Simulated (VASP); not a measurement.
A run of VASP 6.6.1:

File INCAR:

```
PREC = Accurate
ENCUT = 520
EDIFF = 1E-8
ISMEAR = -1
SIGMA = 0.03
LREAL = False
LASPH = True
NELM = 60
ALGO = Normal
ISIF = 2
LWAVE = False
LCHARG = False
GGA = PE
LEFG = True
NBANDS = 18
```

The input KPOINTS:

```
Automatic mesh
0
Gamma
  13 13 13
```

POSCAR

```
Lu
1.0
    3.2028314127      0.0000000000      0.0000000000
    0.0000000000      3.2028314127      0.0000000000
    0.0000000000      0.0000000000      3.2028314127
Lu
1
Direct
    0.0000000000      0.0000000000      0.0000000000
```

Potentials or basis: VASP PAW PBE potentials, release 64 (Lu).

Launch:

```bash
$ cat potpaw_PBE.64/Lu/POTCAR > POTCAR
$ mpirun -np 1 vasp_std > vasp.out
```

Hardware: 1 thread of Intel Xeon 8481C (shared host).

**Question.** How long does it take, and how much memory?

**Answer.** It took 43 s on 1 thread of Intel Xeon 8481C, with other jobs on the host, peak memory 0.18 GiB. Counts: scf iterations 15, k points 84.
